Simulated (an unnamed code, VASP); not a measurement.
One calculation of Pd, two programs

```
CELL_PARAMETERS angstrom
2.75050 0.00000 0.00000
-1.37525 2.38201 0.00000
0.00000 0.00000 25.98311
ATOMIC_POSITIONS crystal
Pd 0.66667 0.33333 0.32714
Pd 0.33333 0.66667 0.41357
Pd 0.00000 0.00000 0.50197
Pd 0.66667 0.33333 0.59037
Pd 0.33333 0.66667 0.67909
```

Alike in both runs: task single point; functional PBE; k mesh 24 × 24 × 1; occupations gaussian, width 0.1 eV; no spin polarisation.

|  | VASP | unnamed code |
| --- | --- | --- |
| version | VASP 6.6.1 | unnamed code |
| potentials or method | VASP PAW PBE potentials, release 64 (Pd) | scalar-relativistic, plane waves, PAW |
| plane-wave cutoff (eV) | 520 | 420 |
| valence electrons in the cell | 50 | 90 |

The unnamed code gave:

```
gap on the k mesh at the Fermi level (eV)  : none
rms of the force components (eV/Å)         : 0.124
work function, face that differs most (eV) : 5.26
```

Which values does VASP return?

gap on the k mesh at the Fermi level (eV): none; rms of the force components (eV/Å): 0.120; work function, face that differs most (eV): 5.26.

Atom by atom the forces differ by 0.006 eV/Å (rms over components). A gap of «none» marks a metal or a gap that the smearing closes. VASP's potentials hold 50 valence electrons a cell and the unnamed code's 90, so a difference there can come from the potentials and not from the codes. The unnamed code's warnings: published levels not confirmed, xc potential rough in thin density.

Run times:

- unnamed code: 166 s of wall time on 1 thread of an Arm Neoverse N1, started by `dft run input.yaml --threads 1 --pin off --max-ram 2211MiB --backend cpu --events-out ev --progress --plain --runs-dir out`.

Each time is that of a single run on a host shared with other jobs, which can slow it. A run may also have computed things that aren't shown. The unnamed code was a development build. These times show the scale of the cost.
